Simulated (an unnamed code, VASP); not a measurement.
## InAs in VASP and in the unnamed code

```xyz
4
Lattice="4.3354 0.0000 0.0000 -2.1677 3.7545 0.0000 0.0000 0.0000 18.8391" Properties=species:S:1:pos:R:3 pbc="T T T"
In    0.0000    2.5030    5.1695
In    0.7226    2.0858    9.2791
As    2.1677    1.2515    4.5000
As    2.8902    0.8343    8.6095
```

Alike in both runs: task single point; functional PBE; dispersion D3(BJ); k mesh 6 × 6 × 1; occupations gaussian, width 0.05 eV; no spin polarisation.

|  | VASP | unnamed code |
| --- | --- | --- |
| version | VASP 6.6.1 | unnamed code |
| potentials or method | VASP PAW PBE potentials, release 64 (In_d, As), cutoff 400 eV | scalar-relativistic, plane waves, PAW |
| valence electrons in the cell | 36 | 56 |

|  | VASP | unnamed code | unnamed code less VASP |
| --- | --- | --- | --- |
| gap on the k mesh at the Fermi level (eV) | 0.14 | 0.15 | +0.006 |
| least direct gap on the mesh (eV) | 0.26 | 0.26 | +0.003 |
| rms of the force components (eV/Å) | 0.076 | 0.075 | -0.0018 |

VASP's potentials hold 36 valence electrons a cell and the unnamed code's 56, so a difference there can come from the potentials and not from the codes.

Time and hardware:

|  | VASP | unnamed code |
| --- | --- | --- |
| wall time | not given | 15 s |
| run on | 1 core | 1 thread |
| processor | Intel Xeon Platinum 8488C (Sapphire Rapids) | Intel Xeon Platinum 8488C (Sapphire Rapids) |
| launch command | `mpirun -np 1 vasp_std > vasp.out` | `dft run input.yaml --threads 1 --pin off --max-ram 3072MiB --backend cpu --events-out ev --progress --plain --runs-dir out` |

Each time is that of a single run on a shared host, so it is rough. A run may also have computed things that aren't shown. The unnamed code was a development build.
